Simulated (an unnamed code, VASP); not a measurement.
# WS2 in VASP and in the unnamed code

File POSCAR:

```
WS2
1.0
    2.9938230589      0.0000000000      0.0000000000
   -1.4969115295      2.5927268235      0.0000000000
    0.0000000000      0.0000000000     26.7496790045
W S
2 4
Direct
    0.3333333333      0.6666666667      0.6379434935
    0.6666666667      0.3333333333      0.3620565065
    0.3333333333      0.6666666667      0.2962425097
    0.6666666667      0.3333333333      0.5721038223
    0.3333333333      0.6666666667      0.4278961777
    0.6666666667      0.3333333333      0.7037574903
```

The input INCAR.step1:

```
  ALGO = Normal
  EDIFF = 1E-4
  ENCUT = 520
  GGA = PE
  ISMEAR = 0
  LASPH = True
  LCHARG = False
  LREAL = False
  LWAVE = True
  NBANDS = 35
  NELM = 80
  PREC = Accurate
  SIGMA = 0.05
```

INCAR.step2

```
  ALGO = Normal
  EDIFF = 1E-6
  ENCUT = 520
  ISIF = 2
  ISMEAR = 0
  ISTART = 1
  LASPH = True
  LCHARG = True
  LELF = True
  LMIXTAU = True
  LREAL = False
  LVHAR = True
  LWAVE = False
  METAGGA = R2SCAN
  NBANDS = 35
  NELM = 80
  PREC = Accurate
  SIGMA = 0.05
```

Contents of KPOINTS:

```
k-points
0
Gamma
  12 12 2
```

Input for the unnamed code:

```yaml
crystal:
  lattice:
    - [2.9938230589, 0.0, 0.0]
    - [-1.4969115295, 2.5927268235, 0.0]
    - [0.0, 0.0, 26.7496790045]
  atoms:
    - { symbol: W, position: [0.3333333333, 0.6666666667, 0.6379434935] }
    - { symbol: W, position: [0.6666666667, 0.3333333333, 0.3620565065] }
    - { symbol: S, position: [0.3333333333, 0.6666666667, 0.2962425097] }
    - { symbol: S, position: [0.6666666667, 0.3333333333, 0.5721038223] }
    - { symbol: S, position: [0.3333333333, 0.6666666667, 0.4278961777] }
    - { symbol: S, position: [0.6666666667, 0.3333333333, 0.7037574903] }
basis:
  ecutwfc: 500
kpoints:
  mp_grid: { grid: [12, 12, 2] }
hamiltonian:
  xc: r2scan
scf:
  occupations: { method: gaussian, width: 0.05 }
output:
  forces: true
  stress: true
  eigenvalues: true
```

Alike in both runs: task single point; functional r2SCAN; k mesh 12 × 12 × 2; occupations gaussian, width 0.05 eV; no spin polarisation.

|  | VASP | unnamed code |
| --- | --- | --- |
| version | VASP 6.6.1 | unnamed code |
| potentials or method | VASP PAW PBE potentials, release 64 (W_sv, S) | scalar-relativistic, plane waves, PAW |
| plane-wave cutoff (eV) | 520 | 500 |
| valence electrons in the cell | 52 | 52 |

|  | VASP | unnamed code | unnamed code less VASP |
| --- | --- | --- | --- |
| gap on the k mesh at the Fermi level (eV) | 1.26 | 1.26 | +0.003 |
| least direct gap on the mesh (eV) | 1.92 | 1.92 | -0.001 |
| rms of the force components (eV/Å) | 1.127 | 1.137 | +0.0103 |

VASP's potentials were made for PBE, not for r2SCAN. Atom by atom the forces differ by 0.010 eV/Å (rms over components). The functional is the same, so the differences come from potentials, cutoffs and numerics.

Neither program's run includes spin-orbit coupling.

Time and hardware:

|  | VASP | unnamed code |
| --- | --- | --- |
| wall time | not given | 27 s |
| run on | 1 core | 1 thread |
| processor | Intel Xeon Platinum 8259CL (Skylake/Cascade Lake) | Intel Xeon at 2.7 GHz |
| launch command | `mpirun -np 1 vasp_std > vasp.out` | `dft run input.yaml --threads 1 --pin off --max-ram 2560MiB --backend cpu --events-out ev --progress --plain --runs-dir out` |

Each time is that of a single run on a shared host, so it is rough. A run may also have computed things that aren't shown. The unnamed code was a development build.
